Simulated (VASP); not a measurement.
# Hf8HO16 (a cell with a defect) in VASP: a series of runs

Hf8HO16 (a cell with a defect) is run at these levels: PBE; tasks: single point.

All numbers are computed with VASP 6.6.1; they aren't measurements. Logs are shortened: lines on timing, memory, paths and dates and some standing lists are left out, and cuts for length are marked.

**1. The cell of the first run**

The cell holds a defect, 25 atoms: a = 7.471 Å, b = 6.784 Å, c = 7.336 Å, α = 63.75°, β = 65.72°, γ = 61.72°.

**2. Single point, PBE**

The input, INCAR:

```
PREC = Accurate ; ENCUT = 520
EDIFF = 1E-6 ; ISMEAR = 0
SIGMA = 0.01 ; LREAL = False
LASPH = True ; NELM = 120
ALGO = Normal ; ISIF = 2
LWAVE = False ; LCHARG = True
GGA = PE ; LELF = True
LVHAR = True ; NELECT = 178.0
NBANDS = 106 ; GGA_COMPAT = False
```

The input, KPOINTS:

```
Automatic mesh
0
Gamma
  1 1 1
  0.25 0.25 0.25
```

The input, POSCAR:

```
Hf8HO16
1.0
   -0.8929106187      5.2124939765      5.2775973300
    4.2687115496      0.0000000000      5.2725637241
    5.1616221682      5.2124939765     -0.0050336059
Hf O H
8 16 1
Direct
    0.4462789519      0.2714073829      0.0036792664
    0.9349191828      0.7728162424      0.5172107400
    0.0045148514      0.7818098736      0.9471074662
    0.4960518182      0.3139966154      0.4237051579
    0.0512981701      0.2373515432      0.4945451193
    0.5432308714      0.7314642442      0.9939223154
    0.4919234159      0.7313712308      0.5481561952
    0.9873439893      0.2269787983      0.0542858843
    0.1323871689      0.8465342355      0.6050601315
    0.6605895835      0.3177170353      0.0935448331
    0.1090463997      0.4218808071      0.1320471448
    0.6029857889      0.9277482787      0.6248497564
    0.3712702790      0.6600675555      0.8737688440
    0.8697187641      0.1622286892      0.3878673044
    0.3846589570      0.0977246399      0.3595008391
    0.8866894928      0.5886416049      0.8690368886
    0.3013849809      0.0346604122      0.0413423481
    0.7987361471      0.5323909883      0.5505138247
    0.0431085484      0.1124553472      0.8089817354
    0.5791202025      0.6192286344      0.2948366040
    0.1748859825      0.4517171595      0.5138770214
    0.6952936497      0.9737386682      0.9540172584
    0.4608429949      0.3835549251      0.6879040291
    0.9627202458      0.8670276375      0.2024533577
    0.3493316050      0.5782090977      0.2048732873
```

Potentials or basis: VASP PAW PBE potentials, release 64 (Hf_pv, O, H).

On the command line:

```
$ cat potpaw_PBE.64/Hf_pv/POTCAR potpaw_PBE.64/O/POTCAR potpaw_PBE.64/H/POTCAR > POTCAR
$ mpirun -np 1 vasp_std > vasp.out
```

OUTCAR:

```text
PREC = Accurate
   ENCUT = 520
   EDIFF = 1E-6
   ISMEAR = 0
   LREAL = False
   LASPH = True
   NELM = 120
   ISIF = 2
   GGA = PE
   NELECT = 178.0

 ion  position               nearest neighbor table
   1  0.446  0.271  0.004-  22 2.05  23 2.07  10 2.15  11 2.18  17 2.20  13 2.23  15 2.28   4 3.40
                             6 3.41   8 3.44   7 3.45   3 3.48   6 3.49   5 3.59
   2  0.935  0.773  0.517-  24 2.05  21 2.07  12 2.13   9 2.15  18 2.18  14 2.25  16 2.27   7 3.36
                             5 3.38   3 3.43   8 3.46   6 3.52   5 3.57   4 3.59   4 3.86
   3  0.005  0.782  0.947-  22 2.04  24 2.06  19 2.12  11 2.13   9 2.20  16 2.23  13 2.35   8 3.38
                             5 3.42   2 3.43   1 3.48   6 3.49   8 3.54   7 3.59
   4  0.496  0.314  0.424-  25 2.01  21 2.05  23 2.08  20 2.14  10 2.21  15 2.27  12 2.29  14 2.42
                             6 3.20   7 3.32   1 3.40   5 3.40   8 3.51   2 3.59   7 3.65   2 3.86
   5  0.051  0.237  0.495-  18 2.06  19 2.06  21 2.13  14 2.14  15 2.16   9 2.24  11 2.33   2 3.38
                             4 3.40   3 3.42   7 3.46   8 3.49   2 3.57   1 3.59
   6  0.543  0.731  0.994-  25 1.93  17 2.05  20 2.08  13 2.14  16 2.20  22 2.27  10 2.36  12 2.38
                             4 3.20   1 3.41   7 3.45   8 3.47   3 3.49   1 3.49   2 3.52
   7  0.492  0.731  0.548-  18 2.04  20 2.06  13 2.09  15 2.17  23 2.20  12 2.21   9 2.32   4 3.32
                             2 3.36   1 3.45   6 3.45   5 3.46   3 3.59   4 3.65
   8  0.987  0.227  0.054-  17 2.06  19 2.08  16 2.14  10 2.14  14 2.14  24 2.26  11 2.27   3 3.38
                             1 3.44   2 3.46   6 3.47   5 3.49   4 3.51   3 3.54
   9  0.132  0.847  0.605-   2 2.15   3 2.20   5 2.24   7 2.32
  10  0.661  0.318  0.094-   8 2.14   1 2.15   4 2.21   6 2.36
  11  0.109  0.422  0.132-   3 2.13   1 2.18   8 2.27   5 2.33
  12  0.603  0.928  0.625-   2 2.13   7 2.21   4 2.29   6 2.38
  13  0.371  0.660  0.874-   7 2.09   6 2.14   1 2.23   3 2.35
  14  0.870  0.162  0.388-   5 2.14   8 2.14   2 2.25   4 2.42
  15  0.385  0.098  0.360-   5 2.16   7 2.17   4 2.27   1 2.28
  16  0.887  0.589  0.869-   8 2.14   6 2.20   3 2.23   2 2.27
  17  0.301  0.035  0.041-   6 2.05   8 2.06   1 2.20
  18  0.799  0.532  0.551-   7 2.04   5 2.06   2 2.18
  19  0.043  0.112  0.809-   5 2.06   8 2.08   3 2.12
  20  0.579  0.619  0.295-   7 2.06   6 2.08   4 2.14
  21  0.175  0.452  0.514-   4 2.05   2 2.07   5 2.13
  22  0.695  0.974  0.954-   3 2.04   1 2.05   6 2.27
  23  0.461  0.384  0.688-   1 2.07   4 2.08   7 2.20
  24  0.963  0.867  0.202-   2 2.05   3 2.06   8 2.26
  25  0.349  0.578  0.205-   6 1.93   4 2.01

  LATTYP: Found a base centered monoclinic cell.
 ALAT       =    10.3232492453
 B/A-ratio  =     1.0098552990
 C/A-ratio  =     0.6571515134
 COS(beta)  =    -0.6284796799

  Lattice vectors:

 A1 = (  -5.1616221683,   5.2124939765,   0.0050336059)
 A2 = (  -5.1616221682,  -5.2124939765,   0.0050336059)
 A3 = (   4.2687115496,   0.0000000000,   5.2725637241)

Analysis of symmetry for initial positions (statically):
=====================================================================
 Subroutine PRICEL returns:
 Original cell was already a primitive cell.

 Routine SETGRP: Setting up the symmetry group for a
 base centered monoclinic supercell.

 Subroutine GETGRP returns: Found  1 space group operations
 (whereof  1 operations were pure point group operations)
 out of a pool of  4 trial point group operations.

The static configuration has the point symmetry C_1 .

Analysis of symmetry for dynamics (positions and initial velocities):
=====================================================================
 Subroutine PRICEL returns:
 Original cell was already a primitive cell.

 Routine SETGRP: Setting up the symmetry group for a
 base centered monoclinic supercell.

 Subroutine GETGRP returns: Found  1 space group operations
 (whereof  1 operations were pure point group operations)
 out of a pool of  4 trial point group operations.

The dynamic configuration has the point symmetry C_1 .

 Subroutine INISYM returns: Found  1 space group operations
 (whereof  1 operations are pure point group operations),
 and found     1 'primitive' translations

----------------------------------------------------------------------------------------

                                     Primitive cell

  volume of cell :     283.9399

  direct lattice vectors                    reciprocal lattice vectors
    -0.892910619  5.212493977  5.277597330    -0.096792351  0.095923372  0.078363895
     4.268711550  0.000000000  5.272563724     0.096977163 -0.095923372  0.111147536
     5.161622168  5.212493977 -0.005033606     0.096792351  0.095923372 -0.078363895

  length of vectors
     7.471306205  6.783938865  7.335697799     0.157197178  0.175953511  0.157197178

  position of ions in fractional coordinates (direct lattice)
     0.446278952  0.271407383  0.003679266
[... 66 lines left out ...]
   LASPH  =      T    aspherical Exc in radial PAW
   ENCUT  =  520.0 eV  38.22 Ry    6.18 a.u.  13.89 12.61 13.64*2*pi/ulx,y,z
   NELM   =    120;   NELMIN=  2; NELMDL= -5     # of ELM steps
   EDIFF  = 0.1E-05   stopping-criterion for ELM
   LREAL  =      F    real-space projection
   EDIFFG = 0.1E-04   stopping-criterion for IOM
   NSW    =      0    number of steps for IOM
   IBRION =     -1    ionic relax: 0-MD 1-quasi-New 2-CG
   NFREE  =      0    steps in history (QN), initial steepest desc. (CG)
   ISIF   =      2    stress and relaxation
   ISYM   =      2    0-nonsym 1-usesym 2-fastsym
   POTIM  = 0.5000    time-step for ionic-motion
   TEBEG  =    0.0;   TEEND  =   0.0 temperature during run
   PSTRESS=    0.0 pullay stress
   NELECT =     178.0000    total number of electrons
   NUPDOWN=      -1.0000    fix difference up-down
   EMIN   =  10.00;   EMAX   =-10.00  energy-range for DOS
   EFERMI =   0.00;   METHOD = LEGACY
   ISMEAR =     0;   SIGMA  =   0.01  broadening in eV -4-tet -1-fermi 0-gaus
   EFERMI_NEDOS =   21; number of points for ismear=-14 and -15
   IALGO  =     38    algorithm
   IMIX   =      4    mixing-type and parameters
     AMIX     =   0.40;   BMIX     =  1.00
     AMIX_MAG =   1.60;   BMIX_MAG =  1.00
  volume/ion in A,a.u.               =      11.36        76.64
  Fermi-wavevector in a.u.,A,eV,Ry     =   1.401112  2.647717 26.709781  1.963114
  Thomas-Fermi vector in A             =   2.524005
   LORBIT       =      0    0 simple, 1 ext, 2 COOP (PROOUT), +10 PAW based schemes
   GGA     = PE    functional components
   LHFCALC =     F    Hartree Fock is set to
   AEXX    =    0.0000 exact exchange contribution
   IVDW    =     0    specifies the selected vdW correction
   LEPSILON=     F    determine dielectric tensor
   LRPA    =     F    only Hartree local field effects (RPA)
 non-spin polarized calculation
 Gauss-broadening in eV      SIGMA  =   0.01
  energy-cutoff  :      520.00
  volume of cell :      283.94
 maximum number of plane-waves:      7636
 NGX is ok and might be reduce to    56
   NGX = 27   NGY = 25   NGZ = 27

 number of electron     178.0000001 magnetization

 Free energy of the ion-electron system (eV)
  ---------------------------------------------------
  ext. energy  EPLUGINS =         0.00000000
  ---------------------------------------------------
  free energy    TOTEN  =      -240.32904453 eV

  energy without entropy =     -240.32904453  energy(sigma->0) =     -240.32904453

 E-fermi :   3.9253     XC(G=0): -11.4177

 val. band max:        3.8446354066   @ k =   0.2500   0.2500   0.2500
 cond. band min:       7.3614092716   @ k =   0.0000  -0.2500  -0.0000
 fundamental gap:      3.5167738649
 Fermi energy:         3.9253411868

 k-point     1 :       0.2500    0.2500    0.2500
  band No.  band energies     occupation
      1     -26.6804      2.00000
      2     -26.6631      2.00000
      3     -26.6329      2.00000
      4     -26.6189      2.00000
      5     -26.5931      2.00000
      6     -26.5857      2.00000
[... 93 lines left out ...]
    100       8.7139      0.00000
    101       8.8817      0.00000

 k-point     2 :       0.0000   -0.2500   -0.0000
  band No.  band energies     occupation
      1     -26.6694      2.00000
      2     -26.6619      2.00000
      3     -26.6349      2.00000
      4     -26.6230      2.00000
      5     -26.6049      2.00000
      6     -26.5858      2.00000
[... 93 lines left out ...]
    100       8.7304      0.00000
    101       8.9484      0.00000
 [bands above 101 left out]

------------------------ aborting loop because EDIFF is reached ----------------------------------------

  FORCE on cell =-STRESS in cart. coord.  units (eV):
  Direction    XX          YY          ZZ          XY          YZ          ZX
  --------------------------------------------------------------------------------------
  -------------------------------------------------------------------------------------
  Total        5.2114870      6.9983089      0.8431701      0.0473631      2.7326174     -1.9481224
  in kB       29.4066720     39.4891086      4.7577258      0.2672541     15.4192428    -10.9926008
  external PRESSURE =      24.5511688 kB  Pullay stress =       0.0000000 kB

 VOLUME and BASIS-vectors are now :
 -----------------------------------------------------------------------------
  energy-cutoff  :      520.00
  volume of cell :      283.94
      direct lattice vectors                 reciprocal lattice vectors
    -0.892910619  5.212493977  5.277597330    -0.096792351  0.095923372  0.078363895
     4.268711550  0.000000000  5.272563724     0.096977163 -0.095923372  0.111147536
     5.161622168  5.212493977 -0.005033606     0.096792351  0.095923372 -0.078363895

 POSITION                                       TOTAL-FORCE (eV/Angst)
 -----------------------------------------------------------------------------------
      0.77906      2.34540      3.78627        -0.064990     -0.059973      0.024911
      5.13378      7.56922      9.00625        -0.116681     -0.077447     -0.048208
      8.22190      4.96033      4.14120         0.036387      0.045495      0.150290
      3.08444      4.79423      4.27140         0.073158      0.043881      0.039743
      3.52004      2.84520      1.51969         0.034306      0.112076     -0.025008
      7.76760      8.01240      6.71864         0.102465      0.129587      0.011719
[... 17 lines left out ...]
      3.88646      6.07346      9.65129         0.001694      0.075929     -0.042137
      3.21376      2.88879      4.89124        -0.043350      0.006567      0.018068
 -----------------------------------------------------------------------------------
    total drift:                                0.000420     -0.000605      0.000667

  FREE ENERGIE OF THE ION-ELECTRON SYSTEM (eV)
  ---------------------------------------------------
  free  energy   TOTEN  =      -240.3290445331 eV

  energy  without entropy=     -240.3290445331  energy(sigma->0) =     -240.32904453
```

Wall time 3.1 min (1 thread of Intel Xeon 8481C, shared host); peak memory 0.41 GiB.

Results:

- Free energy: -240.3290 eV
- Largest force: 0.310 eV/Å

Forces on the atoms (eV/Å):
```
Hf  -0.065 -0.060  0.025
Hf  -0.117 -0.077 -0.048
Hf   0.036  0.045  0.150
Hf   0.073  0.044  0.040
Hf   0.034  0.112 -0.025
Hf   0.102  0.130  0.012
Hf  -0.094  0.092 -0.058
Hf  -0.002 -0.049 -0.202
O    0.042 -0.049 -0.042
O    0.000 -0.003  0.021
O   -0.060 -0.011  0.008
O   -0.118  0.000 -0.013
O   -0.021  0.006 -0.009
O   -0.093  0.039  0.031
O    0.051 -0.039  0.031
O    0.072 -0.008  0.007
O    0.033  0.077  0.144
O    0.009  0.037  0.088
O    0.033 -0.108 -0.011
O    0.164 -0.253 -0.070
O   -0.014 -0.075  0.030
O   -0.024 -0.031 -0.043
O   -0.003  0.101 -0.039
O    0.002  0.076 -0.042
H   -0.043  0.007  0.018
```

Caveat: the k points lie up to 0.55 Å⁻¹ apart; the cell carries a net charge on a neutralising background, which shifts energy and pressure; the cell is charged against a uniform background, so pressure and absolute levels hang on convention; spin-orbit coupling is left out, which moves the levels of the heavy elements.

**3. Single point, PBE**

The input, INCAR:

```
PREC     = Accurate       # precision mode
ENCUT    = 520            # plane-wave cutoff, eV
EDIFF    = 1E-6           # SCF threshold, eV
ISMEAR   = 0              # smearing method
SIGMA    = 0.01           # smearing width, eV
LREAL    = False          # projectors in reciprocal space
LASPH    = True           # aspherical terms in the spheres
NELM     = 120            # most SCF steps
ALGO     = Normal         # electronic algorithm
ISIF     = 2              # what is computed and relaxed
LWAVE    = False          # write WAVECAR
LCHARG   = False          # write CHGCAR
GGA      = PE             # functional
NELECT   = 176.0        
NBANDS   = 106            # bands
GGA_COMPAT= False
```

KPOINTS is that of step 2.

The input, POSCAR:

```
Hf8HO16
1.0
   -0.8929106200      5.2124939800      5.2775973300
    4.2687115500      0.0000000000      5.2725637200
    5.1616221700      5.2124939800     -0.0050336100
Hf O H
8 16 1
Direct
    0.4506004835      0.2619197164      0.0116087093
    0.9370698556      0.7633605576      0.5315965694
    0.0179393540      0.7775936736      0.9264935504
    0.5126448627      0.2812298821      0.4440122417
    0.0578447353      0.2375512262      0.4841772513
    0.5568748782      0.7356249540      0.9897187968
    0.4938207796      0.7186207593      0.5539123267
    0.9946133808      0.2264635283      0.0502204067
    0.1391582410      0.8400038305      0.6041213583
    0.6461452287      0.3337084545      0.1054974579
    0.1088779920      0.4184963801      0.1282238590
    0.6083714408      0.9179986860      0.6348575856
    0.3695850758      0.6556515731      0.8956597575
    0.8730499369      0.1469854095      0.3884389337
    0.3936402165      0.0843695584      0.3661721703
    0.8980393104      0.5832030874      0.8596784613
    0.3061462769      0.0279180056      0.0440698118
    0.8054059192      0.5328127406      0.5407852078
    0.0467476242      0.1219983336      0.7999342266
    0.5534075509      0.6172445790      0.3009139255
    0.1998270283      0.4794269130      0.4442766849
    0.7059376622      0.9655150106      0.9572206909
    0.4539643906      0.3795556360      0.6978977010
    0.9956936770      0.8487477318      0.1934487403
    0.1343240353      0.7210938146      0.2097690345
```

Potentials or basis: VASP PAW PBE potentials, release 64 (Hf_pv, O, H).

On the command line:

```
$ cat potpaw_PBE.64/Hf_pv/POTCAR potpaw_PBE.64/O/POTCAR potpaw_PBE.64/H/POTCAR > POTCAR
$ mpirun -np 1 vasp_std > vasp.out
```

Run time: 2 min. Hardware: 1 thread of Intel Xeon 8481C, shared host; peak memory 0.41 GiB.

Results (log left out):

- Free energy: -251.8126 eV
- Largest force: 0.142 eV/Å

Forces on the atoms (eV/Å):
```
Hf  -0.055 -0.105  0.021
Hf  -0.070 -0.032  0.032
Hf  -0.014  0.061  0.059
Hf   0.037  0.066  0.120
Hf   0.087  0.080 -0.019
Hf   0.033  0.087 -0.024
Hf   0.009 -0.054 -0.108
Hf  -0.043  0.019 -0.096
O    0.073 -0.016 -0.053
O    0.046 -0.025 -0.091
O   -0.079  0.003 -0.009
O   -0.065  0.022 -0.043
O   -0.050  0.014  0.032
O   -0.051  0.017  0.043
O    0.040 -0.008  0.032
O    0.045 -0.050  0.046
O    0.023  0.068  0.081
O   -0.004  0.078  0.068
O    0.017 -0.064  0.034
O    0.047 -0.113 -0.007
O   -0.017 -0.073 -0.067
O    0.013 -0.050 -0.045
O   -0.050  0.108  0.008
O    0.075 -0.115 -0.014
H   -0.049  0.081 -0.001
```

Levels at points of the mesh, in eV from the Fermi level:
```
           k point  band 85  band 86  band 87  band 88  band 89  band 90  band 91  band 92
(0.25, 0.25, 0.25)    -0.61    -0.52    -0.42    -0.08     4.48     4.57     4.69     4.86
```

Caveat: the k points lie up to 0.55 Å⁻¹ apart; the cell carries a net charge on a neutralising background, which shifts energy and pressure; the cell is charged against a uniform background, so pressure and absolute levels hang on convention; spin-orbit coupling is left out, which moves the levels of the heavy elements.

**4. Single point, PBE**

The input, INCAR:

```
SYSTEM = Hf8HO16
PREC = Accurate
ENCUT = 520
EDIFF = 1E-6
ISMEAR = -1
SIGMA = 0.01
LREAL = .False.
LASPH = .True.
NELM = 120
ALGO = Normal
ISIF = 2
LWAVE = .False.
LCHARG = .True.
GGA = PE
LELF = .True.
LVHAR = .True.
NBANDS = 106
NELECT = 176.0
GGA_COMPAT = .False.
```

The input, KPOINTS:

```
regular mesh
0
Gamma
  1 1 1
  0 0 0
```

Edit POSCAR of step 3 so:

```diff
@@ -2,5 +2,5 @@
 1.0
-   -0.8929106200      5.2124939800      5.2775973300
-    4.2687115500      0.0000000000      5.2725637200
-    5.1616221700      5.2124939800     -0.0050336100
+   -0.8929106187      5.2124939765      5.2775973300
+    4.2687115496      0.0000000000      5.2725637241
+    5.1616221682      5.2124939765     -0.0050336059
 Hf O H
```

On the command line:

```
$ cat potpaw_PBE.64/Hf_pv/POTCAR potpaw_PBE.64/O/POTCAR potpaw_PBE.64/H/POTCAR > POTCAR
$ mpirun -np 1 vasp_gam > vasp.out
```

Wall time 1.7 min (1 thread of Intel Xeon 8481C, shared host); peak memory 0.38 GiB.

It converged, with:

| Item | Value |
| --- | --- |
| Free energy | -251.1640 eV |
| Largest force | 0.284 eV/Å |

Forces on the atoms (eV/Å):
```
Hf   0.051 -0.162  0.022
Hf   0.168 -0.042  0.105
Hf  -0.145 -0.056 -0.062
Hf  -0.039  0.034  0.114
Hf  -0.060  0.101 -0.003
Hf  -0.044  0.112 -0.064
Hf   0.107 -0.007 -0.041
Hf   0.157 -0.019 -0.112
O    0.194  0.127 -0.121
O    0.084  0.126 -0.112
O   -0.161  0.140  0.042
O   -0.205  0.146 -0.009
O   -0.134 -0.108  0.076
O   -0.185 -0.057  0.058
O    0.158 -0.136 -0.053
O    0.139 -0.189  0.017
O    0.083  0.119 -0.115
O    0.065  0.135 -0.137
O   -0.112 -0.048  0.256
O   -0.064 -0.067  0.201
O   -0.079 -0.135  0.102
O   -0.054 -0.065  0.198
O    0.039  0.039 -0.197
O    0.021 -0.007 -0.122
H    0.018  0.020 -0.044
```

Levels at points of the mesh, in eV from the Fermi level:
| k point | band 85 | band 86 | band 87 | band 88 | band 89 | band 90 | band 91 | band 92 |
| --- | --- | --- | --- | --- | --- | --- | --- | --- |
| (0.00, 0.00, 0.00) | -0.83 | -0.65 | -0.43 | -0.25 | 4.03 | 4.43 | 4.46 | 4.74 |

Caveat: the k points lie up to 1.11 Å⁻¹ apart, too coarse for converged energies, forces and pressures; the cell carries a net charge on a neutralising background, which shifts energy and pressure; the cell is charged against a uniform background, so pressure and absolute levels hang on convention; spin-orbit coupling is left out, which moves the levels of the heavy elements.
